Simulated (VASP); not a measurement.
Input of a VASP 6.6.1 run:

INCAR

```
SYSTEM = GaAs
  PREC = Accurate
  ENCUT = 600
  EDIFF = 1E-8
  ISMEAR = 0
  SIGMA = 0.01
  LREAL = .False.
  LASPH = .True.
  NELM = 100
  ALGO = Normal
  ISIF = 3
  LWAVE = .False.
  LCHARG = .False.
  GGA = PS
  IBRION = 6
  NFREE = 2
  POTIM = 0.015
  NSW = 1
```

The input KPOINTS:

```
Automatic mesh
0
Gamma
  8 8 8
  0 0 0
```

POSCAR

```
GaAs
1.0
    0.0000000000      2.7812032184      2.7812032184
    2.7812032184      0.0000000000      2.7812032184
    2.7812032184      2.7812032184      0.0000000000
Ga As
1 1
Direct
    0.0000000000      0.0000000000      0.0000000000
    0.7500000000      0.7500000000      0.7500000000
```

Potentials or basis: VASP PAW PBE potentials, release 64 (Ga_d, As).

Command:

```console
$ cat potpaw_PBE.64/Ga_d/POTCAR potpaw_PBE.64/As/POTCAR > POTCAR
$ mpirun -np 1 vasp_std > vasp.out
```

(1) What does it give for the elastic constants C11, C12, C44?

(2) What does it give for the Voigt bulk modulus?

(3) Estimate the highest phonon frequency at Γ, LO-TO splitting left out.

Answers

(1) 129, 68, 59 GPa.

(2) 88 GPa.

(3) 280 cm⁻¹.

Pressure term: the cell is under a pressure of 4.2 GPa, the mean of the first three numbers on the first "in kB" line of OUTCAR. VASP's IBRION = 6 tables leave the pressure out of the nine constants of the upper-left block (C11, C12, …, C33). This is a convention, and it matters only for a stressed cell: the moduli and the test of stability need the slopes of stress against strain, which include it. So 4.2 GPa was added to those nine, and the others, such as C44, are unchanged. That makes C11 129 GPa in place of 125, and the Voigt bulk modulus 88 GPa in place of 84.

Caveat: the cell is under stress, which shifts elastic constants; the PAW data sets were made with another functional, which shifts forces and pressure a little.

Cost: the PBEsol elastic-constant run behind this (2 atoms in its input) took 7.4 min of wall time on one MPI rank of Intel Xeon Platinum 8488C (Sapphire Rapids). The host was shared with other jobs, which can slow a run.
